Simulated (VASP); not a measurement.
# AlAs in VASP: further runs

AlAs is run at these levels: PBE+D3(BJ); tasks: single point.

All numbers are computed with VASP 6.6.1; they aren't measurements. Logs are shortened: lines on timing, memory, paths and dates and some standing lists are left out, and cuts for length are marked.

## (1) The cell of the first run

The cell holds a slab with vacuum, 4 atoms: a = 4.038 Å, b = 4.038 Å, c = 18.417 Å, α = 90.00°, β = 90.00°, γ = 120.00°.

## (2) Single point, PBE+D3(BJ) (layers slid over each other)

Input file INCAR:

```
SYSTEM = AlAs
PREC = Accurate
ENCUT = 400
EDIFF = 1E-6
ISMEAR = 0
SIGMA = 0.05
LREAL = .FALSE.
LASPH = .TRUE.
NELM = 120
ALGO = Normal
ISIF = 2
LWAVE = .FALSE.
LCHARG = .TRUE.
LDIPOL = .TRUE.
IDIPOL = 3
DIPOL = 0.5 0.5 0.366
GGA = PE
IVDW = 12
LELF = .TRUE.
LVHAR = .TRUE.
LVACPOTAV = .TRUE.
NBANDS = 16
GGA_COMPAT = .FALSE.
NELMDL = -8
```

Input file KPOINTS:

```
regular mesh
0
G
  9 9 1
  0 0 0
```

Input file POSCAR:

```
AlAs
1.0
    4.0381638309      0.0000000000      0.0000000000
   -2.0190819154      3.4971524622      0.0000000000
    0.0000000000      0.0000000000     18.4172773539
Al As
2 2
Direct
    0.3333333333      0.6666666667      0.2692384212
    0.8888888889      1.4444444444      0.4879807792
    0.6666666667      0.3333333333      0.2443357894
    1.2222222222      1.1111111111      0.4630781474
```

Potentials or basis: VASP PAW PBE potentials, release 64 (Al, As).

On the command line:

```console
cat potpaw_PBE.64/Al/POTCAR potpaw_PBE.64/As/POTCAR > POTCAR
mpirun -np 1 vasp_std > vasp.out
```

OUTCAR:

```text
SYSTEM = AlAs
   PREC = Accurate
   ENCUT = 400
   EDIFF = 1E-6
   ISMEAR = 0
   LREAL = .FALSE.
   LASPH = .TRUE.
   NELM = 120
   ISIF = 2
   GGA = PE
   IVDW = 12
   NELMDL = -8
 IVDW          = 12

 ion  position               nearest neighbor table
   1  0.333  0.667  0.269-   3 2.38   3 2.38   3 2.38
   2  0.889  0.444  0.488-   4 2.38   4 2.38   4 2.38
   3  0.667  0.333  0.244-   1 2.38   1 2.38   1 2.38
   4  0.222  0.111  0.463-   2 2.38   2 2.38   2 2.38

  LATTYP: Found a hexagonal cell.
 ALAT       =     4.0381638309
 C/A-ratio  =     4.5608048918

  Lattice vectors:

 A1 = (   4.0381638309,   0.0000000000,   0.0000000000)
 A2 = (  -2.0190819154,   3.4971524622,   0.0000000000)
 A3 = (   0.0000000000,   0.0000000000,  18.4172773539)

Analysis of symmetry for initial positions (statically):
=====================================================================
 Subroutine PRICEL returns:
 Original cell was already a primitive cell.

 Routine SETGRP: Setting up the symmetry group for a
 hexagonal supercell.

 Subroutine GETGRP returns: Found  2 space group operations
 (whereof  2 operations were pure point group operations)
 out of a pool of 24 trial point group operations.

The static configuration has the point symmetry C_1h.

Analysis of symmetry for dynamics (positions and initial velocities):
=====================================================================
 Subroutine PRICEL returns:
 Original cell was already a primitive cell.

 Routine SETGRP: Setting up the symmetry group for a
 hexagonal supercell.

 Subroutine GETGRP returns: Found  2 space group operations
 (whereof  2 operations were pure point group operations)
 out of a pool of 24 trial point group operations.

The dynamic configuration has the point symmetry C_1h.

 Subroutine INISYM returns: Found  2 space group operations
 (whereof  2 operations are pure point group operations),
 and found     1 'primitive' translations

----------------------------------------------------------------------------------------

                                     Primitive cell

  volume of cell :     260.0902

  direct lattice vectors                    reciprocal lattice vectors
     4.038163831  0.000000000  0.000000000     0.247637303  0.142973464  0.000000000
    -2.019081915  3.497152462  0.000000000     0.000000000  0.285946927  0.000000000
     0.000000000  0.000000000 18.417277354     0.000000000  0.000000000  0.054296842

  length of vectors
     4.038163831  4.038163831 18.417277354     0.285946927  0.285946927  0.054296842

  position of ions in fractional coordinates (direct lattice)
     0.333333333  0.666666667  0.269238421
     0.888888889  0.444444444  0.487980779
     0.666666667  0.333333333  0.244335789
     0.222222222  0.111111111  0.463078147

  ion indices of the primitive-cell ions
   primitive index   ion index
                 1           1
                 2           2
                 3           3
                 4           4

----------------------------------------------------------------------------------------

 KPOINTS: regular mesh

Automatic generation of k-mesh.
 Grid dimensions read from file:
 generate k-points for:    9    9    1

 Generating k-lattice:

  Cartesian coordinates                     Fractional coordinates (reciprocal lattice)
     0.027515256  0.015885940  0.000000000     0.111111111  0.000000000  0.000000000
     0.000000000  0.031771881  0.000000000     0.000000000  0.111111111  0.000000000
     0.000000000  0.000000000  0.054296842     0.000000000  0.000000000  1.000000000

  Length of vectors
     0.031771881  0.031771881  0.054296842

  Shift w.r.t. Gamma in fractional coordinates (k-lattice)
     0.000000000  0.000000000  0.000000000

 Subroutine IBZKPT returns following result:
 ===========================================

 Found     25 irreducible k-points:

 Following reciprocal coordinates:
            Coordinates               Weight
  0.000000  0.000000  0.000000      1.000000
  0.111111 -0.000000  0.000000      2.000000
  0.000000  0.111111  0.000000      4.000000
  0.222222 -0.000000  0.000000      2.000000
  0.000000  0.222222  0.000000      4.000000
  0.333333  0.000000  0.000000      2.000000
[... 16 lines left out ...]
 -0.222222 -0.444444  0.000000      4.000000
  0.444444  0.333333  0.000000      4.000000
   k-points           NKPTS =     25   k-points in BZ     NKDIM =     25   number of bands    NBANDS=     16
   number of dos      NEDOS =    301   number of ions     NIONS =      4
   total plane-waves  NPLWV =  94080
   dimension x,y,z NGX =    28 NGY =   28 NGZ =  120
   dimension x,y,z NGXF=    56 NGYF=   56 NGZF=  240
   ions per type =               2   2
   NGX,Y,Z   is equivalent  to a cutoff of  11.53, 11.53, 10.83 a.u.
   NGXF,Y,Z  is equivalent  to a cutoff of  23.05, 23.05, 21.66 a.u.
 SYSTEM =  AlAs
   PREC   = accura    normal or accurate (medium, high low for compatibility)
   ISTART =      0    job   : 0-new  1-cont  2-samecut
   ICHARG =      2    charge: 1-file 2-atom 10-const
   ISPIN  =      1    spin polarized calculation?
   LNONCOLLINEAR =      F non collinear calculations
   LSORBIT =      F    spin-orbit coupling
   LASPH  =      T    aspherical Exc in radial PAW
   ENCUT  =  400.0 eV  29.40 Ry    5.42 a.u.   6.59  6.59 30.03*2*pi/ulx,y,z
   NELM   =    120;   NELMIN=  2; NELMDL= -8     # of ELM steps
   EDIFF  = 0.1E-05   stopping-criterion for ELM
   LREAL  =      F    real-space projection
   EDIFFG = 0.1E-04   stopping-criterion for IOM
   NSW    =      0    number of steps for IOM
   IBRION =     -1    ionic relax: 0-MD 1-quasi-New 2-CG
   NFREE  =      0    steps in history (QN), initial steepest desc. (CG)
   ISIF   =      2    stress and relaxation
   ISYM   =      2    0-nonsym 1-usesym 2-fastsym
   POTIM  = 0.5000    time-step for ionic-motion
   TEBEG  =    0.0;   TEEND  =   0.0 temperature during run
   PSTRESS=    0.0 pullay stress
   NELECT =      16.0000    total number of electrons
   NUPDOWN=      -1.0000    fix difference up-down
   EMIN   =  10.00;   EMAX   =-10.00  energy-range for DOS
   EFERMI =   0.00;   METHOD = LEGACY
   ISMEAR =     0;   SIGMA  =   0.05  broadening in eV -4-tet -1-fermi 0-gaus
   EFERMI_NEDOS =   21; number of points for ismear=-14 and -15
   IALGO  =     38    algorithm
   IMIX   =      4    mixing-type and parameters
     AMIX     =   0.40;   BMIX     =  1.00
     AMIX_MAG =   1.60;   BMIX_MAG =  1.00
  volume/ion in A,a.u.               =      65.02       438.79
  Fermi-wavevector in a.u.,A,eV,Ry     =   0.646259  1.221253  5.682489  0.417651
  Thomas-Fermi vector in A             =   1.714184
   LORBIT       =      0    0 simple, 1 ext, 2 COOP (PROOUT), +10 PAW based schemes
   GGA     = PE    functional components
   LHFCALC =     F    Hartree Fock is set to
   AEXX    =    0.0000 exact exchange contribution
   IVDW    =    12    specifies the selected vdW correction
   LEPSILON=     F    determine dielectric tensor
   LRPA    =     F    only Hartree local field effects (RPA)
 non-spin polarized calculation
 Gauss-broadening in eV      SIGMA  =   0.05
  energy-cutoff  :      400.00
  volume of cell :      260.09
 maximum number of plane-waves:      4789
   NGX = 13   NGY = 13   NGZ = 61

 number of electron      16.0000000 magnetization

 dipolmoment           0.000000      0.000000     -0.115053 electrons x Angstroem

 Free energy of the ion-electron system (eV)
  ---------------------------------------------------
  ext. energy  EPLUGINS =         0.00000000
  ---------------------------------------------------
  free energy    TOTEN  =       -16.77928415 eV

  energy without entropy =      -16.77928415  energy(sigma->0) =      -16.77928415

 E-fermi :  -1.5384     XC(G=0):  -4.0595

 val. band max:       -1.7631997925   @ k =   0.3333   0.3333   0.0000
 cond. band min:      -0.6218081628   @ k =   0.0000   0.0000   0.0000
 fundamental gap:      1.1413916297
 Fermi energy:        -1.5383978657

 k-point     1 :       0.0000    0.0000    0.0000
  band No.  band energies     occupation
      1     -13.3398      2.00000
      2     -12.6207      2.00000
      3      -4.8775      2.00000
      4      -3.4655      2.00000
      5      -2.9863      2.00000
      6      -2.9750      2.00000
[... 8 lines left out ...]
     15       3.0015      0.00000
     16       3.0144      0.00000

 k-point     2 :       0.1111   -0.0000    0.0000
  band No.  band energies     occupation
      1     -13.2402      2.00000
      2     -12.5219      2.00000
      3      -4.7996      2.00000
      4      -3.9899      2.00000
      5      -3.3591      2.00000
      6      -3.1599      2.00000
[... 8 lines left out ...]
     15       3.0952      0.00000
     16       3.2093      0.00000

 k-point     3 :       0.0000    0.1111    0.0000
  band No.  band energies     occupation
      1     -13.2400      2.00000
      2     -12.5218      2.00000
      3      -4.7893      2.00000
      4      -4.0237      2.00000
      5      -3.3464      2.00000
      6      -3.1538      2.00000
[... 8 lines left out ...]
     15       3.0868      0.00000
     16       3.2066      0.00000

 k-point     4 :       0.2222   -0.0000    0.0000
  band No.  band energies     occupation
      1     -12.9609      2.00000
      2     -12.2451      2.00000
      3      -5.4791      2.00000
      4      -4.8712      2.00000
      5      -4.1348      2.00000
      6      -3.5291      2.00000
[... 8 lines left out ...]
     15       3.7780      0.00000
     16       3.8434      0.00000

 k-point     5 :       0.0000    0.2222    0.0000
  band No.  band energies     occupation
      1     -12.9601      2.00000
      2     -12.2447      2.00000
      3      -5.4886      2.00000
      4      -4.8561      2.00000
      5      -4.1695      2.00000
      6      -3.5204      2.00000
[... 8 lines left out ...]
     15       3.7546      0.00000
     16       3.8617      0.00000

 k-point     6 :       0.3333    0.0000    0.0000
  band No.  band energies     occupation
      1     -12.5755      2.00000
      2     -11.8648      2.00000
      3      -6.6992      2.00000
      4      -6.0181      2.00000
      5      -3.8705      2.00000
      6      -3.6838      2.00000
[... 8 lines left out ...]
     15       4.5560      0.00000
     16       4.9254      0.00000
[... 267 lines left out ...]
 k-point    21 :      -0.2222    0.4444    0.0000
  band No.  band energies     occupation
      1     -12.3803      2.00000
      2     -11.6727      2.00000
      3      -6.9161      2.00000
      4      -6.2030      2.00000
      5      -4.8301      2.00000
      6      -4.1486      2.00000
[... 8 lines left out ...]
     15       3.6335      0.00000
     16       4.2361      0.00000

 k-point    22 :       0.3333    0.2222    0.0000
  band No.  band energies     occupation
      1     -12.1233      2.00000
      2     -11.4203      2.00000
      3      -7.3438      2.00000
      4      -6.6599      2.00000
      5      -5.3014      2.00000
      6      -4.5863      2.00000
[... 8 lines left out ...]
     15       4.4046      0.00000
     16       4.8761      0.00000

 k-point    23 :      -0.2222   -0.4444    0.0000
  band No.  band energies     occupation
      1     -12.1218      2.00000
      2     -11.4186      2.00000
      3      -7.3663      2.00000
      4      -6.6497      2.00000
      5      -5.2863      2.00000
      6      -4.5952      2.00000
[... 8 lines left out ...]
     15       4.2955      0.00000
     16       4.8816      0.00000

 k-point    24 :       0.4444    0.3333    0.0000
  band No.  band energies     occupation
      1     -12.1224      2.00000
      2     -11.4192      2.00000
      3      -7.3586      2.00000
      4      -6.6510      2.00000
      5      -5.2942      2.00000
      6      -4.5935      2.00000
[... 8 lines left out ...]
     15       4.2861      0.00000
     16       4.8287      0.00000

 [... further k-points ...]

------------------------ aborting loop because EDIFF is reached ----------------------------------------

 Edisp (eV)   -0.73765

 E8    (eV) :    -0.3327

  FORCE on cell =-STRESS in cart. coord.  units (eV):
  Direction    XX          YY          ZZ          XY          YZ          ZX
  --------------------------------------------------------------------------------------
  -------------------------------------------------------------------------------------
  Total       0.08429    -0.05500    -0.44288     0.12063    -0.13621    -0.23592
  in kB       0.51925    -0.33880    -2.72815     0.74310    -0.83906    -1.45330
  external pressure =       -0.85 kB  Pullay stress =        0.00 kB

 VOLUME and BASIS-vectors are now :
 -----------------------------------------------------------------------------
  energy-cutoff  :      400.00
  volume of cell :      260.09
      direct lattice vectors                 reciprocal lattice vectors
     4.038163831  0.000000000  0.000000000     0.247637303  0.142973464  0.000000000
    -2.019081915  3.497152462  0.000000000     0.000000000  0.285946927  0.000000000
     0.000000000  0.000000000 18.417277354     0.000000000  0.000000000  0.054296842

 POSITION                                       TOTAL-FORCE (eV/Angst)
 -----------------------------------------------------------------------------------
     -0.00000      2.33143      4.95864        -0.037557     -0.021684      0.127522
      2.69211      1.55429      8.98728         0.004985      0.002878     -0.046149
      2.01908      1.16572      4.50000         0.092325      0.053304     -0.012829
      0.67303      0.38857      8.52864        -0.059752     -0.034498     -0.068544
 -----------------------------------------------------------------------------------
    total drift:                               -0.000086     -0.000050     -0.000006

  FREE ENERGIE OF THE ION-ELECTRON SYSTEM (eV)
  ---------------------------------------------------
  free  energy   TOTEN  =       -17.5169296386 eV

  energy  without entropy=      -17.5169296386  energy(sigma->0) =      -17.51692964

 vacuum level on the upper side and lower side of the slab         2.404         3.878
```

Wall time 56 s (1 thread of Intel Xeon 6975P-C (Granite Rapids), shared host); peak memory 0.31 GiB.

What came out:

| Item | Value |
| --- | --- |
| Free energy | -17.5169 eV |
| Largest force | 0.135 eV/Å |
| Band gap on the k mesh | 1.14 eV (least direct gap 1.39 eV) |
| Dispersion energy per atom | -0.184 eV |

Forces on the atoms (eV/Å):
```
Al  -0.038 -0.022  0.128
Al   0.005  0.003 -0.046
As   0.092  0.053 -0.013
As  -0.060 -0.034 -0.069
```

Caveat: the cell differs from its parent crystal (layers slid over each other).

(Continued in part 2 of 2.)
